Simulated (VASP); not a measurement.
CaAs2, 3 atoms in the cell. The cell holds a sheet with vacuum, 3 atoms: a = 3.278 Å, b = 3.278 Å, c = 32.139 Å, α = 90.00°, β = 90.00°, γ = 120.00°. The cell was generated, and may not be a known phase.

| Quantity | Value |
| --- | --- |
| Program | VASP 6.6.1 |
| Task | single point |
| Functional | PBE |
| Potentials or basis | VASP PAW PBE potentials, release 64 (Ca_sv, As) |
| Cutoff | 400 eV |
| k mesh | 18 × 18 × 1 |
| Occupations | gaussian, width 0.1 eV |
| Spin | no spin polarisation |
| Dipole correction | yes |
| Further INCAR settings | ALGO = Normal; EDIFF = 1e-06; NBANDS = 17; NELMDL = -8 |

Potentials or basis: VASP PAW PBE potentials, release 64 (Ca_sv, As).

Run with:

```console
$ cat potpaw_PBE.64/Ca_sv/POTCAR potpaw_PBE.64/As/POTCAR > POTCAR
$ mpirun -np 1 vasp_std > vasp.out
```

Hardware: 1 thread of Intel Xeon 8481C (shared host).

Q: Estimate the wall time of this run.

A: Run time: 4.1 min on 1 thread of Intel Xeon 8481C, with other jobs on the host, peak memory 0.39 GiB. Counts: scf iterations 23, k points 37.
